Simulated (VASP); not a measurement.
# RaTe in VASP: single point with PBEsol

Aim: the single point of RaTe with PBEsol.

Everything below comes from runs of VASP 6.6.1. Logs are shortened: lines on timing, memory, paths and dates and some standing lists are left out, and cuts for length are marked.

## 1. The cell of the first run

The cell holds a slab with vacuum, 4 atoms: a = 5.791 Å, b = 5.791 Å, c = 16.665 Å, α = 90.00°, β = 90.00°, γ = 120.00°.

## 2. Single point, PBEsol

POSCAR reads:

```
RaTe
1.0
    5.7911268611      0.0000000000      0.0000000000
   -2.8955634305      5.0152629782      0.0000000000
    0.0000000000      0.0000000000     16.6649923415
Ra Te
2 2
Direct
    0.3333333333      0.6666666667      0.2500000000
    0.6666666667      0.3333333333      0.7500000000
    0.3333333333      0.6666666667      0.7500000000
    0.6666666667      0.3333333333      0.2500000000
```

INCAR.step1 reads:

```
ALGO = Normal ; EDIFF = 1E-7
ENCUT = 520 ; GGA = PS
ISIF = 2 ; ISMEAR = 0
LASPH = True ; LCHARG = True
LREAL = False ; LWAVE = False
NBANDS = 24 ; NELM = 100
PREC = Accurate ; SIGMA = 0.05
```

KPOINTS.step1 reads:

```
k-points
0
Gamma
  6 6 2
```

INCAR.step2 reads:

```
ALGO = Normal ; EDIFF = 1E-7
ENCUT = 520 ; GGA = PS
ICHARG = 11 ; ISIF = 2
ISMEAR = -5 ; LASPH = True
LCHARG = False ; LORBIT = 10
LREAL = False ; LWAVE = False
NBANDS = 24 ; NEDOS = 1001
NELM = 100 ; PREC = Accurate
SIGMA = 0.05
```

KPOINTS.step2 reads:

```
k-points
0
Gamma
  9 9 3
```

Potentials or basis: VASP PAW PBE potentials, release 64 (Ra_sv, Te).

The run is started by

```bash
cat potpaw_PBE.64/Ra_sv/POTCAR potpaw_PBE.64/Te/POTCAR > POTCAR
cp INCAR.step1 INCAR
cp KPOINTS.step1 KPOINTS
mpirun -np 1 vasp_std > vasp.out
cp INCAR.step2 INCAR
cp KPOINTS.step2 KPOINTS
mpirun -np 1 vasp_std > vasp.out
```

OUTCAR:

```text
EDIFF = 1E-7
   ENCUT = 520
   GGA = PS
   ICHARG = 11
   ISIF = 2
   ISMEAR = -5
   LASPH = True
   LORBIT = 10
   LREAL = False
   NELM = 100
   PREC = Accurate

 ion  position               nearest neighbor table
   1  0.333  0.667  0.250-   4 3.34   4 3.34   4 3.34
   2  0.667  0.333  0.750-   3 3.34   3 3.34   3 3.34
   3  0.333  0.667  0.750-   2 3.34   2 3.34   2 3.34
   4  0.667  0.333  0.250-   1 3.34   1 3.34   1 3.34

  LATTYP: Found a hexagonal cell.
 ALAT       =     5.7911268611
 C/A-ratio  =     2.8776769602

  Lattice vectors:

 A1 = (   5.7911268611,   0.0000000000,   0.0000000000)
 A2 = (  -2.8955634305,   5.0152629782,   0.0000000000)
 A3 = (   0.0000000000,   0.0000000000,  16.6649923415)

Analysis of symmetry for initial positions (statically):
=====================================================================
 Subroutine PRICEL returns:
 Original cell was already a primitive cell.

 Routine SETGRP: Setting up the symmetry group for a
 hexagonal supercell.

 Subroutine GETGRP returns: Found 24 space group operations
 (whereof 12 operations were pure point group operations)
 out of a pool of 24 trial point group operations.

The static configuration has the point symmetry D_3d.
 The point group associated with its full space group is D_6h.

Analysis of symmetry for dynamics (positions and initial velocities):
=====================================================================
 Subroutine PRICEL returns:
 Original cell was already a primitive cell.

 Routine SETGRP: Setting up the symmetry group for a
 hexagonal supercell.

 Subroutine GETGRP returns: Found 24 space group operations
 (whereof 12 operations were pure point group operations)
 out of a pool of 24 trial point group operations.

The dynamic configuration has the point symmetry D_3d.
 The point group associated with its full space group is D_6h.

 Subroutine INISYM returns: Found 24 space group operations
 (whereof 12 operations are pure point group operations),
 and found     1 'primitive' translations

----------------------------------------------------------------------------------------

                                     Primitive cell

  volume of cell :     484.0184

  direct lattice vectors                    reciprocal lattice vectors
     5.791126861  0.000000000  0.000000000     0.172677965  0.099695669  0.000000000
    -2.895563431  5.015262978  0.000000000     0.000000000  0.199391339  0.000000000
     0.000000000  0.000000000 16.664992341     0.000000000  0.000000000  0.060006028

  length of vectors
     5.791126861  5.791126861 16.664992341     0.199391339  0.199391339  0.060006028

  position of ions in fractional coordinates (direct lattice)
     0.333333333  0.666666667  0.250000000
     0.666666667  0.333333333  0.750000000
     0.333333333  0.666666667  0.750000000
     0.666666667  0.333333333  0.250000000

  ion indices of the primitive-cell ions
   primitive index   ion index
                 1           1
                 2           2
                 3           3
                 4           4

----------------------------------------------------------------------------------------

 KPOINTS: k-points

Automatic generation of k-mesh.
 Grid dimensions read from file:
 generate k-points for:    9    9    3

 Generating k-lattice:

  Cartesian coordinates                     Fractional coordinates (reciprocal lattice)
     0.019186441  0.011077297  0.000000000     0.111111111  0.000000000  0.000000000
     0.000000000  0.022154593  0.000000000     0.000000000  0.111111111  0.000000000
     0.000000000  0.000000000  0.020002009     0.000000000  0.000000000  0.333333333

  Length of vectors
     0.022154593  0.022154593  0.020002009

  Shift w.r.t. Gamma in fractional coordinates (k-lattice)
     0.000000000  0.000000000  0.000000000

 TETIRR: Found    207 inequivalent tetrahedra from     1458

 Subroutine IBZKPT returns following result:
 ===========================================

 Found     24 irreducible k-points:

 Following reciprocal coordinates:
            Coordinates               Weight
  0.000000  0.000000  0.000000      1.000000
  0.111111  0.000000  0.000000      6.000000
  0.222222  0.000000  0.000000      6.000000
  0.333333  0.000000  0.000000      6.000000
  0.444444  0.000000  0.000000      6.000000
  0.111111  0.111111  0.000000      6.000000
[... 16 lines left out ...]
  0.333333  0.222222  0.333333     24.000000
  0.333333  0.333333  0.333333      4.000000
   k-points           NKPTS =     24   k-points in BZ     NKDIM =     24   number of bands    NBANDS=     24
   number of dos      NEDOS =   1001   number of ions     NIONS =      4
   total plane-waves  NPLWV = 290304
   dimension x,y,z NGX =    48 NGY =   48 NGZ =  126
   dimension x,y,z NGXF=    96 NGYF=   96 NGZF=  252
   ions per type =               2   2
   NGX,Y,Z   is equivalent  to a cutoff of  13.78, 13.78, 12.57 a.u.
   NGXF,Y,Z  is equivalent  to a cutoff of  27.56, 27.56, 25.14 a.u.
 SYSTEM =  unknown system
   PREC   = accura    normal or accurate (medium, high low for compatibility)
   ISTART =      0    job   : 0-new  1-cont  2-samecut
   ICHARG =     11    charge: 1-file 2-atom 10-const
   ISPIN  =      1    spin polarized calculation?
   LNONCOLLINEAR =      F non collinear calculations
   LSORBIT =      F    spin-orbit coupling
   LASPH  =      T    aspherical Exc in radial PAW
   ENCUT  =  520.0 eV  38.22 Ry    6.18 a.u.  10.77 10.77 30.99*2*pi/ulx,y,z
   NELM   =    100;   NELMIN=  2; NELMDL=  0     # of ELM steps
   EDIFF  = 0.1E-06   stopping-criterion for ELM
   LREAL  =      F    real-space projection
   EDIFFG = 0.1E-05   stopping-criterion for IOM
   NSW    =      0    number of steps for IOM
   IBRION =     -1    ionic relax: 0-MD 1-quasi-New 2-CG
   NFREE  =      0    steps in history (QN), initial steepest desc. (CG)
   ISIF   =      2    stress and relaxation
   ISYM   =      2    0-nonsym 1-usesym 2-fastsym
   POTIM  = 0.5000    time-step for ionic-motion
   TEBEG  =    0.0;   TEEND  =   0.0 temperature during run
   PSTRESS=    0.0 pullay stress
   NELECT =      32.0000    total number of electrons
   NUPDOWN=      -1.0000    fix difference up-down
   EMIN   =  10.00;   EMAX   =-10.00  energy-range for DOS
   EFERMI =   0.00;   METHOD = LEGACY
   ISMEAR =    -5;   SIGMA  =   0.05  broadening in eV -4-tet -1-fermi 0-gaus
   EFERMI_NEDOS =   21; number of points for ismear=-14 and -15
   IALGO  =     38    algorithm
   IMIX   =      4    mixing-type and parameters
     AMIX     =   0.40;   BMIX     =  1.00
     AMIX_MAG =   1.60;   BMIX_MAG =  1.00
  volume/ion in A,a.u.               =     121.00       816.58
  Fermi-wavevector in a.u.,A,eV,Ry     =   0.661969  1.250940  5.962110  0.438203
  Thomas-Fermi vector in A             =   1.734893
   LORBIT       =     10    0 simple, 1 ext, 2 COOP (PROOUT), +10 PAW based schemes
   GGA     = PS    functional components
   LHFCALC =     F    Hartree Fock is set to
   AEXX    =    0.0000 exact exchange contribution
   IVDW    =     0    specifies the selected vdW correction
   LEPSILON=     F    determine dielectric tensor
   LRPA    =     F    only Hartree local field effects (RPA)
 non-spin polarized calculation
 Fermi weights with tetrahedron method with Bloechl corrections
  energy-cutoff  :      520.00
  volume of cell :      484.02
 maximum number of plane-waves:     13082
 NGX is ok and might be reduce to    48

 number of electron      32.0000003 magnetization

 Free energy of the ion-electron system (eV)
  ---------------------------------------------------
  ext. energy  EPLUGINS =         0.00000000
  ---------------------------------------------------
  free energy    TOTEN  =       -14.07306529 eV

  energy without entropy =      -14.07306529  energy(sigma->0) =      -14.07306529

 E-fermi :  -1.5573     XC(G=0):  -4.2945

 val. band max:       -1.5576830076   @ k =   0.3333   0.3333   0.0000
 cond. band min:       0.4422694072   @ k =   0.0000   0.0000   0.0000
 fundamental gap:      1.9999524148
 Fermi energy:        -1.5573056240

 k-point     1 :       0.0000    0.0000    0.0000
  band No.  band energies     occupation
      1     -30.9805      2.00000
      2     -30.9805      2.00000
      3     -12.8611      2.00000
      4     -12.8610      2.00000
      5     -12.6670      2.00000
      6     -12.6670      2.00000
[... 16 lines left out ...]
     23       2.7179      0.00000
     24       2.7377      0.00000

 k-point     2 :       0.1111    0.0000    0.0000
  band No.  band energies     occupation
      1     -30.9804      2.00000
      2     -30.9804      2.00000
      3     -12.8601      2.00000
      4     -12.8601      2.00000
      5     -12.7109      2.00000
      6     -12.7109      2.00000
[... 16 lines left out ...]
     23       2.6860      0.00000
     24       2.7362      0.00000

 k-point     3 :       0.2222    0.0000    0.0000
  band No.  band energies     occupation
      1     -30.9800      2.00000
      2     -30.9800      2.00000
      3     -12.8577      2.00000
      4     -12.8576      2.00000
      5     -12.8126      2.00000
      6     -12.8126      2.00000
[... 16 lines left out ...]
     23       2.8473      0.00000
     24       2.8860      0.00000
[... 514 lines left out ...]
 k-point    23 :       0.3333    0.2222    0.3333
  band No.  band energies     occupation
      1     -30.9792      2.00000
      2     -30.9792      2.00000
      3     -12.9875      2.00000
      4     -12.9875      2.00000
      5     -12.8522      2.00000
      6     -12.8522      2.00000
[... 16 lines left out ...]
     23       3.0277      0.00000
     24       3.0876      0.00000

 k-point    24 :       0.3333    0.3333    0.3333
  band No.  band energies     occupation
      1     -30.9792      2.00000
      2     -30.9792      2.00000
      3     -12.9977      2.00000
      4     -12.9977      2.00000
      5     -12.8517      2.00000
      6     -12.8517      2.00000
[... 16 lines left out ...]
     23       3.1565      0.00000
     24       3.1565      0.00000

------------------------ aborting loop because EDIFF is reached ----------------------------------------

  FORCE on cell =-STRESS in cart. coord.  units (eV):
  Direction    XX          YY          ZZ          XY          YZ          ZX
  --------------------------------------------------------------------------------------
  -------------------------------------------------------------------------------------
  Total        0.0613399      0.0613399     -0.0984436      0.0000000     -0.0000000      0.0000000
  in kB        0.2030448      0.2030448     -0.3258638      0.0000000     -0.0000000      0.0000000
  external PRESSURE =       0.0267420 kB  Pullay stress =       0.0000000 kB

 VOLUME and BASIS-vectors are now :
 -----------------------------------------------------------------------------
  energy-cutoff  :      520.00
  volume of cell :      484.02
      direct lattice vectors                 reciprocal lattice vectors
     5.791126861  0.000000000  0.000000000     0.172677965  0.099695669  0.000000000
    -2.895563431  5.015262978  0.000000000     0.000000000  0.199391339  0.000000000
     0.000000000  0.000000000 16.664992341     0.000000000  0.000000000  0.060006028

 POSITION                                       TOTAL-FORCE (eV/Angst)
 -----------------------------------------------------------------------------------
     -0.00000      3.34351      4.16625         0.000000      0.000000      0.000000
      2.89556      1.67175     12.49874        -0.000000      0.000000      0.000000
     -0.00000      3.34351     12.49874         0.000000      0.000000     -0.000000
      2.89556      1.67175      4.16625        -0.000000      0.000000      0.000000
 -----------------------------------------------------------------------------------
    total drift:                               -0.000000      0.000000     -0.000000

  FREE ENERGIE OF THE ION-ELECTRON SYSTEM (eV)
  ---------------------------------------------------
  free  energy   TOTEN  =       -14.0730652886 eV

  energy  without entropy=      -14.0730652886  energy(sigma->0) =      -14.07306529

 total charge

# of ion       s       p       d       f       tot
--------------------------------------------------
    1        1.983   5.257   0.183   0.026   7.450
    2        1.983   5.257   0.183   0.026   7.450
    3        1.345   2.116   0.002   0.000   3.463
    4        1.345   2.116   0.002   0.000   3.463
--------------------------------------------------
tot          6.656  14.748   0.371   0.052  21.826
```

It took 7.7 min on 1 thread of Intel Xeon Platinum 8488C (Sapphire Rapids), shared host; peak memory 0.75 GiB.

What came out:

```
Valence electrons inside the program's atomic spheres : Ra 7.45; Te 3.46
```

Levels at points of the mesh, in eV from the valence-band top:
```
           k point  band 13  band 14  band 15  band 16  band 17  band 18  band 19  band 20
(0.00, 0.00, 0.00)    -0.68    -0.68    -0.15    -0.11     2.00     2.37     3.71     3.74
```

Caveat: there is no dipole correction, which matters where the two faces differ; the PAW data sets were made with another functional, which shifts forces and pressure a little; spin-orbit coupling is left out, which moves the levels of the heavy elements.
